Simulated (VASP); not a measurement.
# MgSnO2 (I4mm) in VASP: further runs

MgSnO2 is run at these levels: PBE; tasks: single point.

All numbers are computed with VASP 6.6.1; they aren't measurements. Logs are shortened: lines on timing, memory, paths and dates and some standing lists are left out, and cuts for length are marked.

### Step 1. The cell of the first run

It takes space group I4mm (No. 107, tetragonal). Conventional cell: a = 3.873 Å, b = 3.873 Å, c = 9.403 Å, α = 90.00°, β = 90.00°, γ = 90.00°. Within 2.7 Å of Mg (site symmetry 4mm) lie 4 O at 2.04 Å. Within 2.9 Å of Sn (site symmetry 4mm) lie 4 O at 2.20 Å. Within 2.8 Å of O (site symmetry 2mm) lie 2 Mg at 2.04 Å and 2 Sn at 2.20 Å and 4 O at 2.74 Å.

### Step 2. Single point, PBE

Contents of INCAR:

```
PREC = Accurate
ENCUT = 520
EDIFF = 1E-6
ISMEAR = 0
SIGMA = 0.02
LREAL = F
LASPH = T
NELM = 80
ALGO = Normal
ISIF = 2
LWAVE = F
LCHARG = T
GGA = PE
LELF = T
LVHAR = T
NBANDS = 22
```

Contents of KPOINTS:

```
regular mesh
0
Gamma
  10 10 10
```

Contents of POSCAR:

```
MgSnO2
1.0
   -1.9366891620      1.9366891620      4.7014826172
    1.9366891620     -1.9366891620      4.7014826172
    1.9366891620      1.9366891620     -4.7014826172
Mg Sn O
1 1 2
Direct
    0.5778521945      0.5778521945      0.0000000000
    0.9006220284      0.9006220284      0.0000000000
    0.0105861859      0.5105861859      0.5000000000
    0.5105861859      0.0105861859      0.5000000000
```

Potentials or basis: VASP PAW PBE potentials, release 64 (Mg, Sn_d, O).

On the command line:

```sh
$ cat potpaw_PBE.64/Mg/POTCAR potpaw_PBE.64/Sn_d/POTCAR potpaw_PBE.64/O/POTCAR > POTCAR
$ mpirun -np 1 vasp_std > vasp.out
```

OUTCAR:

```text
PREC = Accurate
   ENCUT = 520
   EDIFF = 1E-6
   ISMEAR = 0
   LREAL = F
   LASPH = T
   NELM = 80
   ISIF = 2
   GGA = PE

 ion  position               nearest neighbor table
   1  0.578  0.578  0.000-   3 2.04   4 2.04   4 2.04   3 2.04   2 3.03   2 3.21   2 3.21   2 3.21
                             2 3.21
   2  0.901  0.901  0.000-   4 2.20   3 2.20   3 2.20   4 2.20   1 3.03   1 3.21   1 3.21   1 3.21
                             1 3.21
   3  0.011  0.511  0.500-   1 2.04   1 2.04   2 2.20   2 2.20
   4  0.511  0.011  0.500-   1 2.04   1 2.04   2 2.20   2 2.20

  LATTYP: Found a body centered tetragonal cell.
 ALAT       =     3.8733783240
 C/A-ratio  =     2.4275876116

  Lattice vectors:

 A1 = (  -1.9366891620,   1.9366891620,   4.7014826172)
 A2 = (   1.9366891620,  -1.9366891620,   4.7014826172)
 A3 = (   1.9366891620,   1.9366891620,  -4.7014826172)

Analysis of symmetry for initial positions (statically):
=====================================================================
 Subroutine PRICEL returns:
 Original cell was already a primitive cell.

 Routine SETGRP: Setting up the symmetry group for a
 body centered tetragonal supercell.

 Subroutine GETGRP returns: Found  8 space group operations
 (whereof  8 operations were pure point group operations)
 out of a pool of 16 trial point group operations.

The static configuration has the point symmetry C_4v.

Analysis of symmetry for dynamics (positions and initial velocities):
=====================================================================
 Subroutine PRICEL returns:
 Original cell was already a primitive cell.

 Routine SETGRP: Setting up the symmetry group for a
 body centered tetragonal supercell.

 Subroutine GETGRP returns: Found  8 space group operations
 (whereof  8 operations were pure point group operations)
 out of a pool of 16 trial point group operations.

The dynamic configuration has the point symmetry C_4v.

 Subroutine INISYM returns: Found  8 space group operations
 (whereof  8 operations are pure point group operations),
 and found     1 'primitive' translations

----------------------------------------------------------------------------------------

                                     Primitive cell

  volume of cell :      70.5366

  direct lattice vectors                    reciprocal lattice vectors
    -1.936689162  1.936689162  4.701482617     0.000000000  0.258172561  0.106349431
     1.936689162 -1.936689162  4.701482617     0.258172561  0.000000000  0.106349431
     1.936689162  1.936689162 -4.701482617     0.258172561  0.258172561  0.000000000

  length of vectors
     5.441090756  5.441090756  5.441090756     0.279219040  0.279219040  0.365111137

  position of ions in fractional coordinates (direct lattice)
     0.577852194  0.577852194  0.000000000
     0.900622028  0.900622028  0.000000000
     0.010586186  0.510586186  0.500000000
     0.510586186  0.010586186  0.500000000

  ion indices of the primitive-cell ions
   primitive index   ion index
                 1           1
                 2           2
                 3           3
                 4           4

----------------------------------------------------------------------------------------

 KPOINTS: regular mesh

Automatic generation of k-mesh.
 Grid dimensions read from file:
 generate k-points for:   10   10   10

 Generating k-lattice:

  Cartesian coordinates                     Fractional coordinates (reciprocal lattice)
     0.000000000  0.025817256  0.010634943     0.100000000  0.000000000 -0.000000000
     0.025817256  0.000000000  0.010634943     0.000000000  0.100000000 -0.000000000
     0.025817256  0.025817256  0.000000000     0.000000000  0.000000000  0.100000000

  Length of vectors
     0.027921904  0.027921904  0.036511114

  Shift w.r.t. Gamma in fractional coordinates (k-lattice)
     0.000000000  0.000000000  0.000000000

 Subroutine IBZKPT returns following result:
 ===========================================

 Found    102 irreducible k-points:

 Following reciprocal coordinates:
            Coordinates               Weight
  0.000000  0.000000  0.000000      1.000000
  0.100000  0.000000  0.000000      8.000000
  0.200000  0.000000  0.000000      8.000000
  0.300000  0.000000  0.000000      8.000000
  0.400000  0.000000  0.000000      8.000000
  0.500000 -0.000000  0.000000      4.000000
[... 16 lines left out ...]
  0.300000  0.300000  0.000000      8.000000
  0.400000  0.300000  0.000000     16.000000
 [... further k-points ...]
   k-points           NKPTS =    102   k-points in BZ     NKDIM =    102   number of bands    NBANDS=     22
   number of dos      NEDOS =    301   number of ions     NIONS =      4
   total plane-waves  NPLWV =  64000
   dimension x,y,z NGX =    40 NGY =   40 NGZ =   40
   dimension x,y,z NGXF=    80 NGYF=   80 NGZF=   80
   ions per type =               1   1   2
   NGX,Y,Z   is equivalent  to a cutoff of  12.22, 12.22, 12.22 a.u.
   NGXF,Y,Z  is equivalent  to a cutoff of  24.44, 24.44, 24.44 a.u.
 SYSTEM =  unknown system
   PREC   = accura    normal or accurate (medium, high low for compatibility)
   ISTART =      0    job   : 0-new  1-cont  2-samecut
   ICHARG =      2    charge: 1-file 2-atom 10-const
   ISPIN  =      1    spin polarized calculation?
   LNONCOLLINEAR =      F non collinear calculations
   LSORBIT =      F    spin-orbit coupling
   LASPH  =      T    aspherical Exc in radial PAW
   ENCUT  =  520.0 eV  38.22 Ry    6.18 a.u.  10.12 10.12 10.12*2*pi/ulx,y,z
   NELM   =     80;   NELMIN=  2; NELMDL= -5     # of ELM steps
   EDIFF  = 0.1E-05   stopping-criterion for ELM
   LREAL  =      F    real-space projection
   EDIFFG = 0.1E-04   stopping-criterion for IOM
   NSW    =      0    number of steps for IOM
   IBRION =     -1    ionic relax: 0-MD 1-quasi-New 2-CG
   NFREE  =      0    steps in history (QN), initial steepest desc. (CG)
   ISIF   =      2    stress and relaxation
   ISYM   =      2    0-nonsym 1-usesym 2-fastsym
   POTIM  = 0.5000    time-step for ionic-motion
   TEBEG  =    0.0;   TEEND  =   0.0 temperature during run
   PSTRESS=    0.0 pullay stress
   NELECT =      28.0000    total number of electrons
   NUPDOWN=      -1.0000    fix difference up-down
   EMIN   =  10.00;   EMAX   =-10.00  energy-range for DOS
   EFERMI =   0.00;   METHOD = LEGACY
   ISMEAR =     0;   SIGMA  =   0.02  broadening in eV -4-tet -1-fermi 0-gaus
   EFERMI_NEDOS =   21; number of points for ismear=-14 and -15
   IALGO  =     38    algorithm
   IMIX   =      4    mixing-type and parameters
     AMIX     =   0.40;   BMIX     =  1.00
     AMIX_MAG =   1.60;   BMIX_MAG =  1.00
  volume/ion in A,a.u.               =      17.63       119.00
  Fermi-wavevector in a.u.,A,eV,Ry     =   1.203158  2.273639 19.695642  1.447589
  Thomas-Fermi vector in A             =   2.338919
   LORBIT       =      0    0 simple, 1 ext, 2 COOP (PROOUT), +10 PAW based schemes
   GGA     = PE    functional components
   LHFCALC =     F    Hartree Fock is set to
   AEXX    =    0.0000 exact exchange contribution
   IVDW    =     0    specifies the selected vdW correction
   LEPSILON=     F    determine dielectric tensor
   LRPA    =     F    only Hartree local field effects (RPA)
 non-spin polarized calculation
 Gauss-broadening in eV      SIGMA  =   0.02
  energy-cutoff  :      520.00
  volume of cell :       70.54
 maximum number of plane-waves:      1914
   NGX = 21   NGY = 21   NGZ = 21

 number of electron      28.0000002 magnetization

 Free energy of the ion-electron system (eV)
  ---------------------------------------------------
  ext. energy  EPLUGINS =         0.00000000
  ---------------------------------------------------
  free energy    TOTEN  =       -22.68463957 eV

  energy without entropy =      -22.68463957  energy(sigma->0) =      -22.68463957

 E-fermi :   3.1182     XC(G=0):  -8.9151

 val. band max:        2.9896030666   @ k =  -0.4000   0.4000   0.4000
 cond. band min:       4.7773541268   @ k =   0.5000   0.5000   0.5000
 fundamental gap:      1.7877510602
 Fermi energy:         3.1181950576

 k-point     1 :       0.0000    0.0000    0.0000
  band No.  band energies     occupation
      1     -17.5563      2.00000
      2     -17.2572      2.00000
      3     -17.2503      2.00000
      4     -17.2503      2.00000
      5     -17.2253      2.00000
      6     -15.1493      2.00000
[... 14 lines left out ...]
     21      14.1211      0.00000
     22      15.4930      0.00000

 k-point     2 :       0.1000    0.0000    0.0000
  band No.  band energies     occupation
      1     -17.5490      2.00000
      2     -17.2782      2.00000
      3     -17.2500      2.00000
      4     -17.2384      2.00000
      5     -17.2267      2.00000
      6     -15.0946      2.00000
[... 14 lines left out ...]
     21      14.2436      0.00000
     22      15.3919      0.00000

 k-point     3 :       0.2000    0.0000    0.0000
  band No.  band energies     occupation
      1     -17.5292      2.00000
      2     -17.3138      2.00000
      3     -17.2495      2.00000
      4     -17.2304      2.00000
      5     -17.2266      2.00000
      6     -14.9372      2.00000
[... 14 lines left out ...]
     21      14.3054      0.00000
     22      15.1880      0.00000
[... 476 lines left out ...]
 k-point    23 :       0.3000    0.3000    0.0000
  band No.  band energies     occupation
      1     -17.4573      2.00000
      2     -17.3795      2.00000
      3     -17.2588      2.00000
      4     -17.2463      2.00000
      5     -17.2066      2.00000
      6     -14.3665      2.00000
[... 14 lines left out ...]
     21      13.3244      0.00000
     22      14.8162      0.00000

 k-point    24 :       0.4000    0.3000    0.0000
  band No.  band energies     occupation
      1     -17.4369      2.00000
      2     -17.4000      2.00000
      3     -17.2553      2.00000
      4     -17.2506      2.00000
      5     -17.2015      2.00000
      6     -14.1634      2.00000
[... 14 lines left out ...]
     21      13.5532      0.00000
     22      14.3883      0.00000

 [... further k-points ...]

------------------------ aborting loop because EDIFF is reached ----------------------------------------

  FORCE on cell =-STRESS in cart. coord.  units (eV):
  Direction    XX          YY          ZZ          XY          YZ          ZX
  --------------------------------------------------------------------------------------
  -------------------------------------------------------------------------------------
  Total       -0.0074987     -0.0074987     -0.0366293      0.0000000      0.0000000      0.0000000
  in kB       -0.1703269     -0.1703269     -0.8320013      0.0000000      0.0000000      0.0000000
  external PRESSURE =      -0.3908851 kB  Pullay stress =       0.0000000 kB

 VOLUME and BASIS-vectors are now :
 -----------------------------------------------------------------------------
  energy-cutoff  :      520.00
  volume of cell :       70.54
      direct lattice vectors                 reciprocal lattice vectors
    -1.936689162  1.936689162  4.701482617     0.000000000  0.258172561  0.106349431
     1.936689162 -1.936689162  4.701482617     0.258172561  0.000000000  0.106349431
     1.936689162  1.936689162 -4.701482617     0.258172561  0.258172561  0.000000000

 POSITION                                       TOTAL-FORCE (eV/Angst)
 -----------------------------------------------------------------------------------
      0.00000      0.00000      5.43352        -0.000000     -0.000000     -0.006225
      0.00000      0.00000      8.46852        -0.000000     -0.000000     -0.072173
      1.93669      0.00000      0.09954        -0.000000      0.000000      0.039199
      0.00000      1.93669      0.09954         0.000000     -0.000000      0.039199
 -----------------------------------------------------------------------------------
    total drift:                                0.000001      0.000001      0.001385

  FREE ENERGIE OF THE ION-ELECTRON SYSTEM (eV)
  ---------------------------------------------------
  free  energy   TOTEN  =       -22.6846395710 eV

  energy  without entropy=      -22.6846395710  energy(sigma->0) =      -22.68463957
```

Run time: 5.2 min. Hardware: 1 thread of Intel Xeon 8259CL, shared host; peak memory 0.35 GiB.

What came out:

| Item | Value |
| --- | --- |
| Free energy | -22.6846 eV |
| Pressure | 0.0 GPa |
| Largest force | 0.072 eV/Å |
| Band gap on the k mesh | 1.79 eV (least direct gap 2.00 eV) |

Forces on the atoms (eV/Å):
```
Mg   0.000  0.000 -0.006
Sn   0.000  0.000 -0.072
O    0.000  0.000  0.039
O    0.000  0.000  0.039
```

Caveat: spin-orbit coupling is left out, which moves the levels of the heavy elements. A k mesh can miss the band edges.

### Step 3. Single point, PBE

Contents of INCAR:

```
ALGO     = Normal         # electronic algorithm
EDIFF    = 1E-6           # SCF threshold, eV
ENCUT    = 520            # plane-wave cutoff, eV
GGA      = PE             # functional
ISIF     = 2              # what is computed and relaxed
ISMEAR   = 0              # smearing method
LASPH    = True           # aspherical terms in the spheres
LCHARG   = False          # write CHGCAR
LREAL    = False          # projectors in reciprocal space
LWAVE    = False          # write WAVECAR
NBANDS   = 22             # bands
NELM     = 80             # most SCF steps
PREC     = Accurate       # precision mode
SIGMA    = 0.01           # smearing width, eV
```

Contents of KPOINTS:

```
k-points
0
Gamma
  10 10 10
```

Contents of POSCAR:

```
MgSnO2
1.0
   -1.9367693955      1.9367693955      4.7015129666
    1.9367693955     -1.9367693955      4.7015129666
    1.9367693955      1.9367693955     -4.7015129666
Mg Sn O
1 1 2
Direct
    0.5778472807      0.5778472807      0.0000000000
    0.9006257484      0.9006257484      0.0000000000
    0.0105867828      0.5105867828      0.5000000000
    0.5105867828      0.0105867828      0.5000000000
```

Potentials or basis: VASP PAW PBE potentials, release 64 (Mg, Sn_d, O).

On the command line:

```sh
$ cat potpaw_PBE.64/Mg/POTCAR potpaw_PBE.64/Sn_d/POTCAR potpaw_PBE.64/O/POTCAR > POTCAR
$ mpirun -np 1 vasp_std > vasp.out
```

Run time: 5.1 min. Hardware: 1 thread of Intel Xeon 8259CL, shared host; peak memory 0.35 GiB.

The run converged. Its results:

```yaml
Free_energy: -22.6846 eV
Pressure: 0.0 GPa
Largest_force: 0.072 eV/Å
Band_gap_on_the_k_mesh: 1.79 eV (least direct gap 2.00 eV)
```

Forces on the atoms (eV/Å):
```
Mg   0.000  0.000 -0.007
Sn   0.000  0.000 -0.072
O    0.000  0.000  0.039
O    0.000  0.000  0.039
```

Levels at points of the mesh, in eV from the valence-band top:
```
           k point  band 10  band 11  band 12  band 13  band 14  band 15  band 16  band 17  band 18  band 19
(0.00, 0.00, 0.00)    -4.40    -2.25    -1.69    -1.49    -1.49     3.24     6.01     6.01     6.62     7.78
(0.50, 0.00, 0.00)    -3.43    -3.17    -2.86    -2.76    -0.38     3.12     5.21     7.22     7.50     9.14
(0.50, 0.50, 0.00)    -3.11    -2.78    -1.07    -1.03    -0.97     3.39     4.95     5.82     6.20     8.30
(0.50, 0.50, 0.50)    -4.45    -1.60    -1.47    -1.47    -0.21     1.79     5.92     6.91     6.91     9.13
```

Caveat: spin-orbit coupling is left out, which moves the levels of the heavy elements.
